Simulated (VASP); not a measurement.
PtS2, 3 atoms in the cell. The cell holds a slab with vacuum, 3 atoms: a = 3.543 Å, b = 3.543 Å, c = 32.000 Å, α = 90.00°, β = 90.00°, γ = 120.00°. 

* Program: VASP 6.6.1
* Task: single point
* Functional: PBE
* Dispersion: D3(BJ)
* Potentials or basis: VASP PAW PBE potentials, release 64 (Pt, S)
* Cutoff: 400 eV
* k mesh: 15 × 15 × 1
* Occupations: gaussian, width 0.1 eV
* Spin: no spin polarisation
* Dipole correction: yes
* Further INCAR settings: ALGO = Normal; EDIFF = 1e-06; NBANDS = 18; NELMDL = -8

Potentials or basis: VASP PAW PBE potentials, release 64 (Pt, S).

Run with:

```console
$ cat potpaw_PBE.64/Pt/POTCAR potpaw_PBE.64/S/POTCAR > POTCAR
$ mpirun -np 1 vasp_std > vasp.out
```

Hardware: 1 thread of Intel Xeon 8481C, with other jobs on the host.

Question: Estimate the wall time of this run.

Answer: Wall time 2 min on 1 thread of Intel Xeon 8481C, with other jobs on the host, peak memory 0.4 GiB. Counts: scf iterations 17, k points 27.
